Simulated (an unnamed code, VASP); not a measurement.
# One calculation of KLiF2, two programs

```
Li K F
1.0
     1.68169    0.97093    5.75738
    -1.68169    0.97093    5.75738
     0.00000   -1.94185    5.75738
Li K F
1 1 2
Direct
  0.00000 0.00000 0.00000
  0.50000 0.50000 0.50000
  0.26807 0.26807 0.26807
  0.73193 0.73193 0.73193
```

Alike in both runs: task single point; functional PBE; k mesh 8 × 8 × 8; no spin polarisation.

|  | VASP | unnamed code |
| --- | --- | --- |
| version | VASP 6.6.1 | unnamed code |
| potentials or method | VASP PAW PBE potentials, release 64 (Li_sv, K_sv, F) | plane waves, PAW |
| plane-wave cutoff (eV) | 520 | 420 |
| occupations | gaussian, width 0.01 eV | fixed |
| valence electrons in the cell | 26 | 26 |

The unnamed code gave:

* gap on the k mesh at the Fermi level (eV): 6.27
* rms of the force components (eV/Å): 0.021

Question: Which values does VASP return?

Answer: gap on the k mesh at the Fermi level (eV): 6.26; rms of the force components (eV/Å): 0.011.

Atom by atom the forces differ by 0.010 eV/Å (rms over components).

Noted on VASP's run: the cutoff is under 1.25 times that of the potentials, so the pressure is a little rough.

Cost of the runs:

|  | VASP | unnamed code |
| --- | --- | --- |
| wall time | not given | 1.7 s |
| run on | 1 core | 2 threads |
| processor | Intel Xeon 8259CL | Arm Neoverse V1 |
| launch command | `mpirun -np 1 vasp_std > vasp.out` | `dft run input.yaml --threads 2 --pin off --max-ram 2764MiB --backend cpu --events-out ev --progress --plain --runs-dir out` |

Each time is that of a single run on a shared host, so it is rough. A run may also have computed things that aren't shown. The unnamed code was a development build. These times show the scale of the cost.
